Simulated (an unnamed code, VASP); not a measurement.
# Two plane-wave programs on TePb

Contents of INCAR:

```
  PREC = Accurate
  ENCUT = 500
  EDIFF = 1E-6
  ISMEAR = 0
  SIGMA = 0.05
  LREAL = False
  LASPH = True
  NELM = 120
  ALGO = Normal
  ISIF = 2
  LWAVE = False
  LCHARG = True
  GGA = PE
  LELF = True
  LVHAR = True
  NBANDS = 17
  GGA_COMPAT = False
```

The input KPOINTS:

```
regular mesh
0
Gamma
  10 10 10
```

File POSCAR:

```
TePb
1.0
    0.0000000000      3.2310000000      3.2310000000
    3.2310000000      0.0000000000      3.2310000000
    3.2310000000      3.2310000000      0.0000000000
Te Pb
1 1
Direct
    0.5000000000      0.5000000000      0.5000000000
    0.0000000000      0.0000000000      0.0000000000
```

Input for the unnamed code:

```yaml
crystal:
  lattice:
    - [0.0, 3.231, 3.231]
    - [3.231, 0.0, 3.231]
    - [3.231, 3.231, 0.0]
  atoms:
    - { symbol: Te, position: [0.5, 0.5, 0.5] }
    - { symbol: Pb, position: [0.0, 0.0, 0.0] }
basis:
  ecutwfc: 420
kpoints:
  mp_grid: { grid: [10, 10, 10] }
hamiltonian:
  xc: pbe
scf:
  occupations: { method: gaussian, width: 0.05 }
output:
  forces: true
  eigenvalues: true
  eigenstates:
    nscf_kmesh: { grid: [32, 32, 32] }
    top_band: c6
    de_dk: true
    localisation: true
  stress: true
checkpoint:
  write: ck
  compress: false
  write_wavefunctions: false
  write_every: 100000
```

Alike in both runs: task single point; functional PBE; k mesh 10 × 10 × 10; occupations gaussian, width 0.05 eV; no spin polarisation.

|  | VASP | unnamed code |
| --- | --- | --- |
| version | VASP 6.6.1 | unnamed code |
| potentials or method | VASP PAW PBE potentials, release 64 (Te, Pb_d) | scalar-relativistic, plane waves, PAW |
| plane-wave cutoff (eV) | 500 | 420 |
| valence electrons in the cell | 20 | 30 |

```tsv
	VASP	unnamed code	unnamed code less VASP
gap on the k mesh at the Fermi level (eV)	0.74	0.73	-0.005
pressure (GPa)	2.1	2.1	+0.06
```

The functional is the same, so the differences come from potentials, cutoffs and numerics. VASP's potentials hold 20 valence electrons a cell and the unnamed code's 30, so a difference there can come from the potentials and not from the codes.

Neither program's run includes spin-orbit coupling.

Run times:

- unnamed code: 45 s of wall time on 1 thread of an AMD EPYC 7B13 (Zen 3), started by `dft run input.yaml --threads 1 --pin off --max-ram 3072MiB --backend cpu --events-out ev --progress --plain --runs-dir out`.

Each time is that of a single run on a shared host, so it is rough. A run may also have computed things that aren't shown. The unnamed code was a development build. These times show the scale of the cost.
